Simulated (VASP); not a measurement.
Wanted: the native input for a VASP 6.6.1 run.

```
Task                   : single point
Functional             : LDA
Potentials or basis    : VASP PAW LDA potentials, release 64 (Ti_sv, Co_sv)
Cutoff                 : 690 eV
k mesh                 : 1 × 2 × 4
Occupations            : gaussian, width 0.1 eV
Spin                   : collinear spin, ferromagnetic start
Starting moments       : [-0.02, 0.94] μB
Dipole correction      : no
Further INCAR settings : ALGO = Normal; EDIFF = 1e-06; NBANDS = 26; ISYM = 0
```

The structure of TiCo lies in POSCAR:

```
TiCo
1.0
    2.9861109900      0.0000000000      0.0000000000
    0.0000000000      2.9861109900      0.0000000000
    0.0000000000      0.0000000000      2.9861109900
Ti Co
1 1
Direct
    0.0000000000      0.0000000000      0.0000000000
    0.5000000000      0.5000000000      0.5000000000
```

These files were run (other wordings do the same):

INCAR

```
SYSTEM = TiCo
ALGO = Normal
EDIFF = 1E-6
ENCUT = 690
GGA = CA
GGA_COMPAT = .False.
ISIF = 2
ISMEAR = 0
ISPIN = 2
ISYM = 0
LASPH = .True.
LCHARG = .False.
LMAXMIX = 4
LORBIT = 11
LREAL = .False.
LWAVE = .False.
MAGMOM = -0.02 0.94
NBANDS = 26
NELM = 200
PREC = Accurate
SIGMA = 0.1
```

KPOINTS

```
k-points
0
Gamma
  1 2 4
  0 0 0
```

Potentials or basis: VASP PAW LDA potentials, release 64 (Ti_sv, Co_sv).

The run is started by

```console
$ cat potpaw_LDA.64/Ti_sv/POTCAR potpaw_LDA.64/Co_sv/POTCAR > POTCAR
$ mpirun -np 1 vasp_std > vasp.out
```

It gave:

| Quantity | Value |
| --- | --- |
| Pressure | -11.2 GPa |
| Net moment | 0.81 μB per cell |
| Site moments | Ti -0.01; Co +0.79 μB |
| Valence electrons inside the program's atomic spheres | Ti 10.31; Co 15.21 |

Caveat: the k points lie up to 2.10 Å⁻¹ apart, too coarse for converged energies, forces and pressures.

Wall time 37 s on 1 thread of AMD EPYC 7R43 64-Core Processor (Zen 3) (shared host), peak memory 0.11 GiB.
